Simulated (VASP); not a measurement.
# PtS2 in VASP: single point with PBEsol

Aim: the single point of PtS2 with PBEsol.

Everything below comes from runs of VASP 6.6.1. Logs are shortened: lines on timing, memory, paths and dates and some standing lists are left out, and cuts for length are marked.

**1. The cell of the first run**

The cell holds a slab with vacuum, 9 atoms: a = 6.221 Å, b = 6.221 Å, c = 23.800 Å, α = 90.00°, β = 90.00°, γ = 120.00°.

**2. Single point, PBEsol**

Contents of INCAR:

```
PREC = Accurate
ENCUT = 400
EDIFF = 1E-6
ISMEAR = 0
SIGMA = 0.04
LREAL = F
LASPH = T
NELM = 120
ALGO = Normal
ISIF = 2
LWAVE = F
LCHARG = F
LDIPOL = T
IDIPOL = 3
DIPOL = 0.5 0.5 0.637
GGA = PS
NBANDS = 43
GGA_COMPAT = F
NELMDL = -8
```

Contents of KPOINTS:

```
regular mesh
0
Gamma
  6 6 1
```

Contents of POSCAR:

```
PtS2
1.0
    6.2214761190      0.0000000000      0.0000000000
   -3.1107380595      5.3879563681      0.0000000000
    0.0000000000      0.0000000000     23.8000000000
S Pt
6 3
Direct
    0.6666670000      0.6666670000      0.5857436222
    0.3352887391      0.9972209300      0.5857335672
    1.0047349826      0.3352691883      0.5857320425
    0.3357483075      0.3315877898      0.6873318920
    1.0005731656      0.6662002214      0.6873306123
    0.6703598269      1.0013705959      0.6873320862
    0.3355591838      0.6663857012      0.6370488099
    0.0022291821     -0.0002771338      0.6362504858
    0.6688941722      0.3330499507      0.6361239979
```

Potentials or basis: VASP PAW PBE potentials, release 64 (S, Pt).

Launch:

```bash
$ cat potpaw_PBE.64/S/POTCAR potpaw_PBE.64/Pt/POTCAR > POTCAR
$ mpirun -np 1 vasp_std > vasp.out
```

OUTCAR:

```text
PREC = Accurate
   ENCUT = 400
   EDIFF = 1E-6
   ISMEAR = 0
   LREAL = F
   LASPH = T
   NELM = 120
   ISIF = 2
   GGA = PS
   NELMDL = -8

 ion  position               nearest neighbor table
   1  0.667  0.667  0.586-   7 2.39   8 2.40   9 2.40
   2  0.335  0.997  0.586-   7 2.39   8 2.40   9 2.40
   3  0.005  0.335  0.586-   7 2.39   8 2.40   9 2.40
   4  0.336  0.332  0.687-   8 2.40   9 2.40   7 2.40
   5  0.001  0.666  0.687-   8 2.40   9 2.40   7 2.40
   6  0.670  0.001  0.687-   8 2.40   9 2.40   7 2.40
   7  0.336  0.666  0.637-   1 2.39   2 2.39   3 2.39   5 2.40   4 2.40   6 2.40
   8  0.002  1.000  0.636-   5 2.40   4 2.40   6 2.40   1 2.40   3 2.40   2 2.40
   9  0.669  0.333  0.636-   5 2.40   6 2.40   4 2.40   1 2.40   2 2.40   3 2.40

  LATTYP: Found a hexagonal cell.
 ALAT       =     6.2214761190
 C/A-ratio  =     3.8254587086

  Lattice vectors:

 A1 = (   6.2214761190,   0.0000000000,   0.0000000000)
 A2 = (  -3.1107380595,   5.3879563681,   0.0000000000)
 A3 = (   0.0000000000,   0.0000000000,  23.8000000000)

Analysis of symmetry for initial positions (statically):
=====================================================================
 Subroutine PRICEL returns:
 Original cell was already a primitive cell.

 Routine SETGRP: Setting up the symmetry group for a
 hexagonal supercell.

 Subroutine GETGRP returns: Found  1 space group operations
 (whereof  1 operations were pure point group operations)
 out of a pool of 24 trial point group operations.

The static configuration has the point symmetry C_1 .

Analysis of symmetry for dynamics (positions and initial velocities):
=====================================================================
 Subroutine PRICEL returns:
 Original cell was already a primitive cell.

 Routine SETGRP: Setting up the symmetry group for a
 hexagonal supercell.

 Subroutine GETGRP returns: Found  1 space group operations
 (whereof  1 operations were pure point group operations)
 out of a pool of 24 trial point group operations.

The dynamic configuration has the point symmetry C_1 .

 Subroutine INISYM returns: Found  1 space group operations
 (whereof  1 operations are pure point group operations),
 and found     1 'primitive' translations

----------------------------------------------------------------------------------------

                                     Primitive cell

  volume of cell :     797.8008

  direct lattice vectors                    reciprocal lattice vectors
     6.221476119  0.000000000  0.000000000     0.160733559  0.092799564  0.000000000
    -3.110738060  5.387956368  0.000000000     0.000000000  0.185599127  0.000000000
     0.000000000  0.000000000 23.800000000     0.000000000  0.000000000  0.042016807

  length of vectors
     6.221476119  6.221476119 23.800000000     0.185599127  0.185599127  0.042016807

  position of ions in fractional coordinates (direct lattice)
     0.666667000  0.666667000  0.585743622
     0.335288739  0.997220930  0.585733567
     0.004734983  0.335269188  0.585732042
     0.335748307  0.331587790  0.687331892
     0.000573166  0.666200221  0.687330612
     0.670359827  0.001370596  0.687332086
     0.335559184  0.666385701  0.637048810
     0.002229182  0.999722866  0.636250486
     0.668894172  0.333049951  0.636123998

  ion indices of the primitive-cell ions
   primitive index   ion index
                 1           1
                 2           2
                 3           3
                 4           4
                 5           5
                 6           6
                 7           7
                 8           8
                 9           9

----------------------------------------------------------------------------------------

 KPOINTS: regular mesh

Automatic generation of k-mesh.
 Grid dimensions read from file:
 generate k-points for:    6    6    1

 Generating k-lattice:

  Cartesian coordinates                     Fractional coordinates (reciprocal lattice)
     0.026788927  0.015466594  0.000000000     0.166666667  0.000000000  0.000000000
     0.000000000  0.030933188  0.000000000     0.000000000  0.166666667  0.000000000
     0.000000000  0.000000000  0.042016807     0.000000000  0.000000000  1.000000000

  Length of vectors
     0.030933188  0.030933188  0.042016807

  Shift w.r.t. Gamma in fractional coordinates (k-lattice)
     0.000000000  0.000000000  0.000000000

 Subroutine IBZKPT returns following result:
 ===========================================

 Found     20 irreducible k-points:

 Following reciprocal coordinates:
            Coordinates               Weight
  0.000000  0.000000  0.000000      1.000000
  0.166667  0.000000  0.000000      2.000000
  0.000000  0.166667  0.000000      2.000000
 -0.166667  0.166667  0.000000      2.000000
  0.333333  0.000000  0.000000      2.000000
  0.000000  0.333333  0.000000      2.000000
[... 12 lines left out ...]
  0.500000 -0.166667  0.000000      2.000000
  0.333333  0.333333  0.000000      2.000000
   k-points           NKPTS =     20   k-points in BZ     NKDIM =     20   number of bands    NBANDS=     43
   number of dos      NEDOS =    301   number of ions     NIONS =      9
   total plane-waves  NPLWV = 282240
   dimension x,y,z NGX =    42 NGY =   42 NGZ =  160
   dimension x,y,z NGXF=    84 NGYF=   84 NGZF=  320
   ions per type =               6   3
   NGX,Y,Z   is equivalent  to a cutoff of  11.22, 11.22, 11.18 a.u.
   NGXF,Y,Z  is equivalent  to a cutoff of  22.45, 22.45, 22.35 a.u.
 SYSTEM =  unknown system
   PREC   = accura    normal or accurate (medium, high low for compatibility)
   ISTART =      0    job   : 0-new  1-cont  2-samecut
   ICHARG =      2    charge: 1-file 2-atom 10-const
   ISPIN  =      1    spin polarized calculation?
   LNONCOLLINEAR =      F non collinear calculations
   LSORBIT =      F    spin-orbit coupling
   LASPH  =      T    aspherical Exc in radial PAW
   ENCUT  =  400.0 eV  29.40 Ry    5.42 a.u.  10.15 10.15 38.81*2*pi/ulx,y,z
   NELM   =    120;   NELMIN=  2; NELMDL= -8     # of ELM steps
   EDIFF  = 0.1E-05   stopping-criterion for ELM
   LREAL  =      F    real-space projection
   EDIFFG = 0.1E-04   stopping-criterion for IOM
   NSW    =      0    number of steps for IOM
   IBRION =     -1    ionic relax: 0-MD 1-quasi-New 2-CG
   NFREE  =      0    steps in history (QN), initial steepest desc. (CG)
   ISIF   =      2    stress and relaxation
   ISYM   =      2    0-nonsym 1-usesym 2-fastsym
   POTIM  = 0.5000    time-step for ionic-motion
   TEBEG  =    0.0;   TEEND  =   0.0 temperature during run
   PSTRESS=    0.0 pullay stress
   NELECT =      66.0000    total number of electrons
   NUPDOWN=      -1.0000    fix difference up-down
   EMIN   =  10.00;   EMAX   =-10.00  energy-range for DOS
   EFERMI =   0.00;   METHOD = LEGACY
   ISMEAR =     0;   SIGMA  =   0.04  broadening in eV -4-tet -1-fermi 0-gaus
   EFERMI_NEDOS =   21; number of points for ismear=-14 and -15
   IALGO  =     38    algorithm
   IMIX   =      4    mixing-type and parameters
     AMIX     =   0.40;   BMIX     =  1.00
     AMIX_MAG =   1.60;   BMIX_MAG =  1.00
  volume/ion in A,a.u.               =      88.64       598.20
  Fermi-wavevector in a.u.,A,eV,Ry     =   0.713331  1.348001  6.923211  0.508842
  Thomas-Fermi vector in A             =   1.800941
   LORBIT       =      0    0 simple, 1 ext, 2 COOP (PROOUT), +10 PAW based schemes
   GGA     = PS    functional components
   LHFCALC =     F    Hartree Fock is set to
   AEXX    =    0.0000 exact exchange contribution
   IVDW    =     0    specifies the selected vdW correction
   LEPSILON=     F    determine dielectric tensor
   LRPA    =     F    only Hartree local field effects (RPA)
 non-spin polarized calculation
 Gauss-broadening in eV      SIGMA  =   0.04
  energy-cutoff  :      400.00
  volume of cell :      797.80
 maximum number of plane-waves:     14586
 NGX is ok and might be reduce to    42
   NGX = 21   NGY = 21   NGZ = 77

 dipolmoment           0.000000      0.000000      0.000347 electrons x Angstroem

 number of electron      65.9999989 magnetization

 dipolmoment           0.000000      0.000000     -0.000118 electrons x Angstroem

 Free energy of the ion-electron system (eV)
  ---------------------------------------------------
  ext. energy  EPLUGINS =         0.00000000
  ---------------------------------------------------
  free energy    TOTEN  =       -50.72597448 eV

  energy without entropy =      -50.72597448  energy(sigma->0) =      -50.72597448

 E-fermi :  -3.5967     XC(G=0):  -2.7786

 val. band max:       -3.8319250854   @ k =   0.5000   0.5000   0.0000
 cond. band min:      -2.0856830770   @ k =   0.5000  -0.1667   0.0000
 fundamental gap:      1.7462420084
 Fermi energy:        -3.5966567365

 k-point     1 :       0.0000    0.0000    0.0000
  band No.  band energies     occupation
      1     -17.8606      2.00000
      2     -15.9502      2.00000
      3     -15.9498      2.00000
      4     -15.9432      2.00000
      5     -15.9432      2.00000
      6     -15.5553      2.00000
[... 35 lines left out ...]
     42       2.3111      0.00000
     43       2.4720      0.00000

 k-point     2 :       0.1667    0.0000    0.0000
  band No.  band energies     occupation
      1     -17.7474      2.00000
      2     -16.0698      2.00000
      3     -16.0313      2.00000
      4     -15.9321      2.00000
      5     -15.9301      2.00000
      6     -15.5866      2.00000
[... 35 lines left out ...]
     42       2.6383      0.00000
     43       2.6848      0.00000

 k-point     3 :       0.0000    0.1667    0.0000
  band No.  band energies     occupation
      1     -17.7474      2.00000
      2     -16.0697      2.00000
      3     -16.0314      2.00000
      4     -15.9322      2.00000
      5     -15.9300      2.00000
      6     -15.5866      2.00000
[... 35 lines left out ...]
     42       2.6383      0.00000
     43       2.6853      0.00000

 k-point     4 :      -0.1667    0.1667    0.0000
  band No.  band energies     occupation
      1     -17.7474      2.00000
      2     -16.0698      2.00000
      3     -16.0313      2.00000
      4     -15.9321      2.00000
      5     -15.9301      2.00000
      6     -15.5866      2.00000
[... 679 lines left out ...]
     42       2.4007      0.00000
     43       2.9631      0.00000

 k-point    19 :       0.5000   -0.1667    0.0000
  band No.  band energies     occupation
      1     -17.1347      2.00000
      2     -16.6509      2.00000
      3     -16.3498      2.00000
      4     -15.8835      2.00000
      5     -15.8362      2.00000
      6     -15.7382      2.00000
[... 35 lines left out ...]
     42       2.4007      0.00000
     43       2.9631      0.00000

 k-point    20 :       0.3333    0.3333    0.0000
  band No.  band energies     occupation
      1     -16.7378      2.00000
      2     -16.7269      2.00000
      3     -16.7255      2.00000
      4     -15.8225      2.00000
      5     -15.8219      2.00000
      6     -15.8180      2.00000
[... 35 lines left out ...]
     42       1.7926      0.00000
     43       3.4640      0.00000

------------------------ aborting loop because EDIFF is reached ----------------------------------------

 vacuum level on the upper side and lower side of the slab       (xc-potential included)        -0.169        -0.172

  FORCE on cell =-STRESS in cart. coord.  units (eV):
  Direction    XX          YY          ZZ          XY          YZ          ZX
  --------------------------------------------------------------------------------------
  -------------------------------------------------------------------------------------
  Total       -5.8347842     -5.8336443     -2.3890929      0.0000195     -0.0000878      0.0006771
  in kB      -11.7176607    -11.7153714     -4.7978775      0.0000391     -0.0001763      0.0013598
  external PRESSURE =      -9.4103032 kB  Pullay stress =       0.0000000 kB

 VOLUME and BASIS-vectors are now :
 -----------------------------------------------------------------------------
  energy-cutoff  :      400.00
  volume of cell :      797.80
      direct lattice vectors                 reciprocal lattice vectors
     6.221476119  0.000000000  0.000000000     0.160733559  0.092799564  0.000000000
    -3.110738060  5.387956368  0.000000000     0.000000000  0.185599127  0.000000000
     0.000000000  0.000000000 23.800000000     0.000000000  0.000000000  0.042016807

 POSITION                                       TOTAL-FORCE (eV/Angst)
 -----------------------------------------------------------------------------------
      2.07383      3.59197     13.94070         0.080972     -0.006755      0.312991
     -1.01610      5.37298     13.94046        -0.034928      0.072945      0.315154
     -1.01348      1.80642     13.94042        -0.046677     -0.066080      0.315459
      1.05737      1.78658     16.35850        -0.004312      0.008056     -0.340863
     -2.06881      3.58946     16.35847         0.009214     -0.000394     -0.340645
      4.16636      0.00738     16.35850        -0.004880     -0.007685     -0.340905
      0.01472      3.59046     15.16176         0.000051     -0.000016     -0.013996
     -3.09601      5.38646     15.14276         0.000357     -0.000284      0.037672
      3.12548      1.79446     15.13975         0.000201      0.000214      0.055132
 -----------------------------------------------------------------------------------
    total drift:                                0.001589     -0.000153      0.000840

  FREE ENERGIE OF THE ION-ELECTRON SYSTEM (eV)
  ---------------------------------------------------
  free  energy   TOTEN  =       -50.7259744808 eV

  energy  without entropy=      -50.7259744808  energy(sigma->0) =      -50.72597448

 vacuum level on the upper side and lower side of the slab         2.366         2.365
```

It took 24 min on 1 thread of Intel Xeon 8259CL, shared host; peak memory 0.78 GiB.

What came out:

```
Free energy            : -50.7260 eV
Largest force          : 0.341 eV/Å
Band gap on the k mesh : 1.75 eV
```

Forces in eV/Å, atoms in the order of the input:
```
S    0.081 -0.007  0.313
S   -0.035  0.073  0.315
S   -0.047 -0.066  0.315
S   -0.004  0.008 -0.341
S    0.009  0.000 -0.341
S   -0.005 -0.008 -0.341
Pt   0.000  0.000 -0.014
Pt   0.000  0.000  0.038
Pt   0.000  0.000  0.055
```

Caveat: the PAW data sets were made with another functional, which shifts forces and pressure a little; spin-orbit coupling is left out, which moves the levels of the heavy elements.
